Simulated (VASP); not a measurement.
# Ni (Fm-3m) in VASP: single point with PBE

Aim: the single point of Ni with PBE.

Everything below comes from runs of VASP 6.6.1. Logs are shortened: lines on timing, memory, paths and dates and some standing lists are left out, and cuts for length are marked.

### Step 1. The cell of the first run

The structure is cubic, space group Fm-3m (No. 225). Conventional cell: a = 3.519 Å, b = 3.519 Å, c = 3.519 Å, α = 90.00°, β = 90.00°, γ = 90.00°. Within 3.3 Å of Ni (site symmetry m-3m) lie 12 Ni at 2.49 Å.

### Step 2. Single point, PBE, collinear spin, ferromagnetic start

Input file INCAR:

```
PREC = Accurate
ENCUT = 600
EDIFF = 1E-6
ISMEAR = 0
SIGMA = 0.1
LREAL = F
LASPH = T
NELM = 200
ALGO = Normal
ISIF = 2
LWAVE = F
LCHARG = T
ISPIN = 2
MAGMOM = 0.84
LORBIT = 11
LMAXMIX = 4
GGA = PE
LELF = T
LVHAR = T
NBANDS = 15
GGA_COMPAT = F
```

Input file KPOINTS:

```
Automatic mesh
0
Gamma
  20 20 20
```

Input file POSCAR:

```
Ni
1.0
    0.0000000000      1.7594317403      1.7594317403
    1.7594317403      0.0000000000      1.7594317403
    1.7594317403      1.7594317403      0.0000000000
Ni
1
Direct
    0.0000000000      0.0000000000      0.0000000000
```

Potentials or basis: VASP PAW PBE potentials, release 64 (Ni).

The run is started by

```bash
$ cat potpaw_PBE.64/Ni/POTCAR > POTCAR
$ mpirun -np 1 vasp_std > vasp.out
```

OUTCAR:

```text
PREC = Accurate
   ENCUT = 600
   EDIFF = 1E-6
   ISMEAR = 0
   LREAL = F
   LASPH = T
   NELM = 200
   ISIF = 2
   ISPIN = 2
   LORBIT = 11
   GGA = PE

 ion  position               nearest neighbor table
   1  0.000  0.000  0.000-

  LATTYP: Found a face centered cubic cell.
 ALAT       =     3.5188634806

  Lattice vectors:

 A1 = (   0.0000000000,   1.7594317403,   1.7594317403)
 A2 = (   1.7594317403,   0.0000000000,   1.7594317403)
 A3 = (   1.7594317403,   1.7594317403,   0.0000000000)

Analysis of symmetry for initial positions (statically):
=====================================================================
 Subroutine PRICEL returns:
 Original cell was already a primitive cell.

 Routine SETGRP: Setting up the symmetry group for a
 face centered cubic supercell.

 Subroutine GETGRP returns: Found 48 space group operations
 (whereof 48 operations were pure point group operations)
 out of a pool of 48 trial point group operations.

The static configuration has the point symmetry O_h .

Analysis of symmetry for dynamics (positions and initial velocities):
=====================================================================
 Subroutine PRICEL returns:
 Original cell was already a primitive cell.

 Routine SETGRP: Setting up the symmetry group for a
 face centered cubic supercell.

 Subroutine GETGRP returns: Found 48 space group operations
 (whereof 48 operations were pure point group operations)
 out of a pool of 48 trial point group operations.

The dynamic configuration has the point symmetry O_h .

Analysis of structural, dynamic, and magnetic symmetry:
=====================================================================
 Subroutine PRICEL returns:
 Original cell was already a primitive cell.

 Routine SETGRP: Setting up the symmetry group for a
 face centered cubic supercell.

 Subroutine GETGRP returns: Found 48 space group operations
 (whereof 48 operations were pure point group operations)
 out of a pool of 48 trial point group operations.

The overall configuration has the point symmetry O_h .

 Subroutine INISYM returns: Found 48 space group operations
 (whereof 48 operations are pure point group operations),
 and found     1 'primitive' translations

----------------------------------------------------------------------------------------

                                     Primitive cell

  volume of cell :      10.8930

  direct lattice vectors                    reciprocal lattice vectors
     0.000000000  1.759431740  1.759431740    -0.284182665  0.284182665  0.284182665
     1.759431740  0.000000000  1.759431740     0.284182665 -0.284182665  0.284182665
     1.759431740  1.759431740  0.000000000     0.284182665  0.284182665 -0.284182665

  length of vectors
     2.488212229  2.488212229  2.488212229     0.492218814  0.492218814  0.492218814

  position of ions in fractional coordinates (direct lattice)
     0.000000000  0.000000000  0.000000000

  ion indices of the primitive-cell ions
   primitive index   ion index
                 1           1

----------------------------------------------------------------------------------------

 KPOINTS: Automatic mesh

Automatic generation of k-mesh.
 Grid dimensions read from file:
 generate k-points for:   20   20   20

 Generating k-lattice:

  Cartesian coordinates                     Fractional coordinates (reciprocal lattice)
    -0.014209133  0.014209133  0.014209133     0.050000000  0.000000000  0.000000000
     0.014209133 -0.014209133  0.014209133     0.000000000  0.050000000  0.000000000
     0.014209133  0.014209133 -0.014209133     0.000000000  0.000000000  0.050000000

  Length of vectors
     0.024610941  0.024610941  0.024610941

  Shift w.r.t. Gamma in fractional coordinates (k-lattice)
     0.000000000  0.000000000  0.000000000

 Subroutine IBZKPT returns following result:
 ===========================================

 Found    256 irreducible k-points:

 Following reciprocal coordinates:
            Coordinates               Weight
  0.000000  0.000000  0.000000      1.000000
  0.050000  0.000000  0.000000      8.000000
  0.100000  0.000000  0.000000      8.000000
  0.150000  0.000000  0.000000      8.000000
  0.200000  0.000000  0.000000      8.000000
  0.250000  0.000000  0.000000      8.000000
[... 16 lines left out ...]
 -0.400000  0.050000  0.000000     24.000000
 -0.350000  0.050000  0.000000     24.000000
 [... further k-points ...]
   k-points           NKPTS =    256   k-points in BZ     NKDIM =    256   number of bands    NBANDS=     15
   number of dos      NEDOS =    301   number of ions     NIONS =      1
   total plane-waves  NPLWV =   8000
   dimension x,y,z NGX =    20 NGY =   20 NGZ =   20
   dimension x,y,z NGXF=    40 NGYF=   40 NGZF=   40
   ions per type =               1
   NGX,Y,Z   is equivalent  to a cutoff of  13.36, 13.36, 13.36 a.u.
   NGXF,Y,Z  is equivalent  to a cutoff of  26.73, 26.73, 26.73 a.u.
 SYSTEM =  unknown system
   PREC   = accura    normal or accurate (medium, high low for compatibility)
   ISTART =      0    job   : 0-new  1-cont  2-samecut
   ICHARG =      2    charge: 1-file 2-atom 10-const
   ISPIN  =      2    spin polarized calculation?
   LNONCOLLINEAR =      F non collinear calculations
   LSORBIT =      F    spin-orbit coupling
   LASPH  =      T    aspherical Exc in radial PAW
   ENCUT  =  600.0 eV  44.10 Ry    6.64 a.u.   4.97  4.97  4.97*2*pi/ulx,y,z
   NELM   =    200;   NELMIN=  2; NELMDL= -5     # of ELM steps
   EDIFF  = 0.1E-05   stopping-criterion for ELM
   LREAL  =      F    real-space projection
   EDIFFG = 0.1E-04   stopping-criterion for IOM
   NSW    =      0    number of steps for IOM
   IBRION =     -1    ionic relax: 0-MD 1-quasi-New 2-CG
   NFREE  =      0    steps in history (QN), initial steepest desc. (CG)
   ISIF   =      2    stress and relaxation
   ISYM   =      2    0-nonsym 1-usesym 2-fastsym
   POTIM  = 0.5000    time-step for ionic-motion
   TEBEG  =    0.0;   TEEND  =   0.0 temperature during run
   PSTRESS=    0.0 pullay stress
   NELECT =      10.0000    total number of electrons
   NUPDOWN=      -1.0000    fix difference up-down
   EMIN   =  10.00;   EMAX   =-10.00  energy-range for DOS
   EFERMI =   0.00;   METHOD = LEGACY
   ISMEAR =     0;   SIGMA  =   0.10  broadening in eV -4-tet -1-fermi 0-gaus
   EFERMI_NEDOS =   21; number of points for ismear=-14 and -15
   IALGO  =     38    algorithm
   IMIX   =      4    mixing-type and parameters
     AMIX     =   0.40;   BMIX     =  1.00
     AMIX_MAG =   1.60;   BMIX_MAG =  1.00
  volume/ion in A,a.u.               =      10.89        73.51
  Fermi-wavevector in a.u.,A,eV,Ry     =   1.591081  3.006708 34.443695  2.531540
  Thomas-Fermi vector in A             =   2.689677
   LORBIT       =     11    0 simple, 1 ext, 2 COOP (PROOUT), +10 PAW based schemes
   GGA     = PE    functional components
   LHFCALC =     F    Hartree Fock is set to
   AEXX    =    0.0000 exact exchange contribution
   IVDW    =     0    specifies the selected vdW correction
   LEPSILON=     F    determine dielectric tensor
   LRPA    =     F    only Hartree local field effects (RPA)
 spin polarized calculation
 Gauss-broadening in eV      SIGMA  =   0.10
  energy-cutoff  :      600.00
  volume of cell :       10.89
 maximum number of plane-waves:       380
   NGX =  9   NGY =  9   NGZ =  9

 number of electron      10.0000009 magnetization       0.6275350

 Free energy of the ion-electron system (eV)
  ---------------------------------------------------
  ext. energy  EPLUGINS =         0.00000000
  ---------------------------------------------------
  free energy    TOTEN  =        -5.47482589 eV

  energy without entropy =       -5.46604724  energy(sigma->0) =       -5.47043657

 E-fermi :   9.3602     XC(G=0): -13.2484

 val. band max:        9.3594425516   @ k =  -0.4500   0.5000   0.0500
 cond. band min:       9.3602074901   @ k =   0.4000   0.0000   0.0000
 fundamental gap:      0.0007649384
 Fermi energy:         9.3601685273

 spin component 1

 k-point     1 :       0.0000    0.0000    0.0000
  band No.  band energies     occupation
      1       0.3581      1.00000
      2       6.9245      1.00000
      3       6.9245      1.00000
      4       6.9245      1.00000
      5       8.1014      1.00000
      6       8.1014      1.00000
      7      33.0740      0.00000
      8      36.9247      0.00000
      9      36.9247      0.00000
     10      36.9247      0.00000
     11      39.8573      0.00000
     12      39.8573      0.00000
     13      39.8573      0.00000
     14      42.8272      0.00000
     15      49.1094      0.00000
[... 397 lines left out ...]
 k-point    24 :      -0.3500    0.0500    0.0000
  band No.  band energies     occupation
      1       4.1833      1.00000
      2       7.0124      1.00000
      3       7.0671      1.00000
      4       7.1880      1.00000
      5       8.4304      1.00000
      6       8.7797      1.00000
      7      18.4904      0.00000
      8      31.0315      0.00000
      9      33.3946      0.00000
     10      35.2519      0.00000
     11      37.2336      0.00000
     12      39.0713      0.00000
     13      43.2893      0.00000
     14      49.9642      0.00000
     15      51.5452      0.00000

 [... further k-points ...]

 spin component 2

 k-point     1 :       0.0000    0.0000    0.0000
  band No.  band energies     occupation
      1       0.3214      1.00000
      2       7.6811      1.00000
      3       7.6811      1.00000
      4       7.6811      1.00000
      5       8.6867      1.00000
      6       8.6867      1.00000
      7      32.9089      0.00000
      8      36.9040      0.00000
      9      36.9040      0.00000
     10      36.9040      0.00000
     11      39.9573      0.00000
     12      39.9573      0.00000
     13      39.9573      0.00000
     14      42.7023      0.00000
     15      49.3065      0.00000
[... 397 lines left out ...]
 k-point    24 :      -0.3500    0.0500    0.0000
  band No.  band energies     occupation
      1       4.3974      1.00000
      2       7.5491      1.00000
      3       7.6586      1.00000
      4       7.6997      1.00000
      5       9.1614      0.99753
      6       9.4741      0.05362
      7      18.7335      0.00000
      8      30.9974      0.00000
      9      33.3923      0.00000
     10      35.3548      0.00000
     11      37.2609      0.00000
     12      39.0894      0.00000
     13      43.3508      0.00000
     14      50.0357      0.00000
     15      51.7634      0.00000

 [... further k-points ...]

------------------------ aborting loop because EDIFF is reached ----------------------------------------

  FORCE on cell =-STRESS in cart. coord.  units (eV):
  Direction    XX          YY          ZZ          XY          YZ          ZX
  --------------------------------------------------------------------------------------
  -------------------------------------------------------------------------------------
  Total       -0.0106254     -0.0106254     -0.0106254     -0.0000000      0.0000000      0.0000000
  in kB       -1.5628228     -1.5628228     -1.5628228     -0.0000000      0.0000000      0.0000000
  external PRESSURE =      -1.5628228 kB  Pullay stress =       0.0000000 kB

 VOLUME and BASIS-vectors are now :
 -----------------------------------------------------------------------------
  energy-cutoff  :      600.00
  volume of cell :       10.89
      direct lattice vectors                 reciprocal lattice vectors
     0.000000000  1.759431740  1.759431740    -0.284182665  0.284182665  0.284182665
     1.759431740  0.000000000  1.759431740     0.284182665 -0.284182665  0.284182665
     1.759431740  1.759431740  0.000000000     0.284182665  0.284182665 -0.284182665

 POSITION                                       TOTAL-FORCE (eV/Angst)
 -----------------------------------------------------------------------------------
      0.00000      0.00000      0.00000         0.000000     -0.000000      0.000000
 -----------------------------------------------------------------------------------
    total drift:                                0.000000      0.000000      0.000000

  FREE ENERGIE OF THE ION-ELECTRON SYSTEM (eV)
  ---------------------------------------------------
  free  energy   TOTEN  =        -5.4748258916 eV

  energy  without entropy=       -5.4660472430  energy(sigma->0) =       -5.47043657

 total charge

# of ion       s       p       d       tot
------------------------------------------
    1        0.497   0.497   8.314   9.307

 magnetization (x)

# of ion       s       p       d       tot
------------------------------------------
    1       -0.007  -0.025   0.672   0.640
```

Run time: 2.1 min. Hardware: 1 thread of Intel Xeon 8481C, shared host; peak memory 0.19 GiB.

What came out:

| Property | Result |
| --- | --- |
| Free energy | -5.4748 eV |
| Pressure | -0.2 GPa |
| Net moment | 0.63 μB per cell |
| Site moments | Ni +0.64 μB |
| Valence electrons inside the program's atomic spheres | Ni 9.31 |

Levels at points of the mesh, in eV from the Fermi level:
Spin up:
```
           k point  band 1  band 2  band 3  band 4  band 5  band 6  band 7  band 8  band 9  band 10
(0.00, 0.00, 0.00)   -9.00   -2.44   -2.44   -2.44   -1.26   -1.26   23.71   27.56   27.56    27.56
(0.50, 0.00, 0.00)   -4.83   -2.41   -2.41   -0.61   -0.61   -0.29    5.65   22.21   24.65    24.65
(0.50, 0.50, 0.00)   -4.64   -4.19   -0.55   -0.48   -0.48    2.45    9.21   14.81   14.81    19.71
```
Spin down:
| k point | band 3 | band 4 | band 5 | band 6 | band 7 | band 8 |
| --- | --- | --- | --- | --- | --- | --- |
| (0.00, 0.00, 0.00) | -1.68 | -1.68 | -0.67 | -0.67 | 23.55 | 27.54 |
| (0.50, 0.00, 0.00) | -1.80 | -0.35 | 0.15 | 0.15 | 6.08 | 22.06 |
| (0.50, 0.50, 0.00) | 0.06 | 0.39 | 0.39 | 2.40 | 9.45 | 14.82 |
